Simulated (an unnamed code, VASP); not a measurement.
# One calculation of TaW2, two programs

```
Ta W
1.0
     4.76475    0.00000    0.00000
    -2.38237    4.12639    0.00000
     0.00000    0.00000    5.23663
Ta W
2 4
Direct
  0.33333 0.66667 0.25000
  0.66667 0.33333 0.75000
  0.00000 0.00000 0.00000
  0.00000 0.00000 0.50000
  0.33333 0.66667 0.75000
  0.66667 0.33333 0.25000
```

Change from the starting cell: species swapped into the Sc2In type (P6_3/mmc, No. 194).

Alike in both runs: functional PBE; k mesh 12 × 12 × 8; occupations gaussian, width 0.1 eV; no spin polarisation.

The unnamed code relaxed the structure, and its values are those at the end. VASP's run is a single point on that final structure, the one shown.

|  | VASP | unnamed code |
| --- | --- | --- |
| version | VASP 6.6.1 | unnamed code |
| potentials or method | VASP PAW PBE potentials, release 64 (Ta_pv, W_sv) | scalar-relativistic, plane waves, PAW |
| plane-wave cutoff (eV) | 520 | 420 |
| valence electrons in the cell | 78 | 82 |

The unnamed code gave:

* gap on the k mesh at the Fermi level (eV): none
* pressure (GPa): 0.0

Task: What did VASP give for the same quantities?

Result: gap on the k mesh at the Fermi level (eV): none; pressure (GPa): 0.3.

A gap of «none» marks a metal or a gap that the smearing closes. VASP's potentials hold 78 valence electrons a cell and the unnamed code's 82, so a difference there can come from the potentials and not from the codes.

Neither program's run includes spin-orbit coupling.

Run times:

|  | unnamed code | VASP |
| --- | --- | --- |
| wall time | 199 s | not given |
| run on | 1 thread | 1 core |
| processor | AMD EPYC (Zen 3) | AMD EPYC 9R45 (Zen 5) |
| launch command | `dft run input.yaml --threads 1 --pin off --max-ram 2560MiB --backend cpu --events-out ev --progress --plain --runs-dir out` | `mpirun -np 1 vasp_std > vasp.out` |

Each time is that of a single run on a shared host, so it is rough. The unnamed code's time covers its whole relaxation, of 4 steps. The unnamed code was a development build. These times show the scale of the cost.
